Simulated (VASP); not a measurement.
Write the native input for VASP 6.6.1 that does the following.

- Task: single point
- Functional: LDA
- Potentials or basis: VASP PAW LDA potentials, release 64 (Ni)
- Cutoff: 600 eV
- k mesh: 14 × 14 × 5
- Occupations: fermi-dirac, width 0.1 eV
- Spin: collinear spin, ferromagnetic start
- Starting moments: [0.6, 0.6, 0.6] μB
- Dipole correction: no
- Further INCAR settings: ALGO = Normal; EDIFF = 1e-06; NBANDS = 26

The structure of Ni lies in POSCAR:

```
Ni
1.0
    0.0000000000      1.7619350000      1.7619350000
   -1.7619350000      1.7619350000      0.0000000000
   -3.5238700000     -3.5238700000      3.5238700000
Ni
3
Direct
    0.0000000000      0.0000000000      0.0000000000
    0.3333333333      0.3333333333      0.3333333333
    0.6666666667      0.6666666667      0.6666666667
```

These files were run (other wordings do the same):

INCAR

```
  ALGO = Normal
  EDIFF = 1E-6
  ENCUT = 600
  GGA = CA
  GGA_COMPAT = False
  ISIF = 2
  ISMEAR = -1
  ISPIN = 2
  LASPH = True
  LCHARG = False
  LMAXMIX = 4
  LORBIT = 11
  LREAL = False
  LWAVE = False
  MAGMOM = 0.6 0.6 0.6
  NBANDS = 26
  NELM = 200
  PREC = Accurate
  SIGMA = 0.1
```

KPOINTS

```
k-points
0
Gamma
  14 14 5
```

Potentials or basis: VASP PAW LDA potentials, release 64 (Ni).

Command:

```console
$ cat potpaw_LDA.64/Ni/POTCAR > POTCAR
$ mpirun -np 1 vasp_std > vasp.out
```

Results of the run:

```yaml
Pressure: -17.6 GPa
Net_moment: 1.68 μB per cell
Site_moments: Ni +0.57 μB
Valence_electrons_inside_the_program's_atomic_spheres: Ni 9.31
```

Caveat: the cell stands under tension.

Wall time 5 min on 1 thread of Oxide Virtual Turin-like Processor (shared host), peak memory 0.22 GiB.
